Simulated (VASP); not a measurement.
Set up this calculation in VASP 6.6.1, as the native input.

| Quantity | Value |
| --- | --- |
| Task | single point |
| Functional | PBE |
| Potentials or basis | VASP PAW PBE potentials, release 64 (W_sv) |
| Cutoff | 500 eV |
| k mesh | 8 × 8 × 8 |
| Occupations | gaussian, width 0.1 eV |
| Spin | collinear spin |
| Starting moments | [1.0] μB |
| Dipole correction | no |
| Further INCAR settings | ALGO = Normal; EDIFF = 1e-06; NBANDS = 17 |

The structure of W lies in POSCAR:

```
W
1.0
   -1.5824000000      1.5824000000      1.5824000000
    1.5824000000     -1.5824000000      1.5824000000
    1.5824000000      1.5824000000     -1.5824000000
W
1
Direct
    0.0000000000      0.0000000000      0.0000000000
```

The input as run:

INCAR

```
PREC = Accurate
ENCUT = 500
EDIFF = 1E-6
ISMEAR = 0
SIGMA = 0.1
LREAL = F
LASPH = T
NELM = 200
ALGO = Normal
ISIF = 2
LWAVE = F
LCHARG = F
ISPIN = 2
MAGMOM = 1
LORBIT = 11
LMAXMIX = 4
GGA = PE
NBANDS = 17
GGA_COMPAT = F
```

KPOINTS

```
Automatic mesh
0
Gamma
  8 8 8
```

Potentials or basis: VASP PAW PBE potentials, release 64 (W_sv).

Command:

```console
$ cat potpaw_PBE.64/W_sv/POTCAR > POTCAR
$ mpirun -np 1 vasp_std > vasp.out
```

Results of the run:

| Property | Result |
| --- | --- |
| Pressure | 6.6 GPa |
| Band gap on the k mesh | zero (filled and empty bands overlap) |
| Net moment | 0.00 μB per cell |
| Valence electrons inside the program's atomic spheres | W 12.10 |

Caveat: the cell stands under pressure; spin-orbit coupling is left out, which moves the levels of the heavy elements.

It took 21 s on 1 thread of Intel Xeon 8259CL, with other jobs on the host, peak memory 0.14 GiB.
